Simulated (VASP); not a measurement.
A run of VASP 6.6.1 is set up as follows.

Contents of INCAR:

```
SYSTEM = Ba2ZrS4
ALGO     = Normal         ! electronic algorithm
EDIFF    = 1E-6           ! SCF threshold, eV
ENCUT    = 500            ! plane-wave cutoff, eV
GGA      = CA             ! functional
GGA_COMPAT= .False.      
ISIF     = 2              ! what is computed and relaxed
ISMEAR   = -1             ! smearing method
LASPH    = .True.         ! aspherical terms in the spheres
LCHARG   = .False.        ! write CHGCAR
LREAL    = .False.        ! projectors in reciprocal space
LWAVE    = .False.        ! write WAVECAR
NBANDS   = 37             ! bands
NELM     = 120            ! most SCF steps
PREC     = Accurate       ! precision mode
SIGMA    = 0.05           ! smearing width, eV
```

The input KPOINTS:

```
k-points
0
Gamma
  6 6 6
  0 0 0
```

File POSCAR:

```
Ba2ZrS4
1.0
   -2.2413181459      2.2413181459      7.0511530751
    2.2413181459     -2.2413181459      7.0511530751
    2.2413181459      2.2413181459     -7.0511530751
Ba Zr S
2 1 4
Direct
    0.6383270646      0.6383270646      0.0000000000
    0.3616729354      0.3616729354      0.0000000000
    0.0000000000      0.0000000000      0.0000000000
    0.5000000000      0.0000000000      0.5000000000
    0.0000000000      0.5000000000      0.5000000000
    0.8287107040      0.8287107040      0.0000000000
    0.1712892960      0.1712892960      0.0000000000
```

Potentials or basis: VASP PAW LDA potentials, release 64 (Ba_sv, Zr_sv, S).

Run with:

```sh
$ cat potpaw_LDA.64/Ba_sv/POTCAR potpaw_LDA.64/Zr_sv/POTCAR potpaw_LDA.64/S/POTCAR > POTCAR
$ mpirun -np 1 vasp_std > vasp.out
```

Q: Predict the largest force.

A: 0.167 eV/Å.

Q: What does it give for the pressure?

A: 31.6 GPa.

Q: Estimate the band gap on the k mesh.

A: Zero (bands 28 and 29 overlap by 0.07 eV).

Stress tensor (GPa, compression positive):
```
31.27  0.00  0.00
 0.00 31.27  0.00
 0.00  0.00 32.37
```

Caveat: the cell stands under pressure; spin-orbit coupling is left out, which moves the levels of the heavy elements.

Cost: the LDA single point behind this (7 atoms in its input) took 4.8 min of wall time on one MPI rank of Intel Xeon (Emerald Rapids). The host was shared with other jobs.
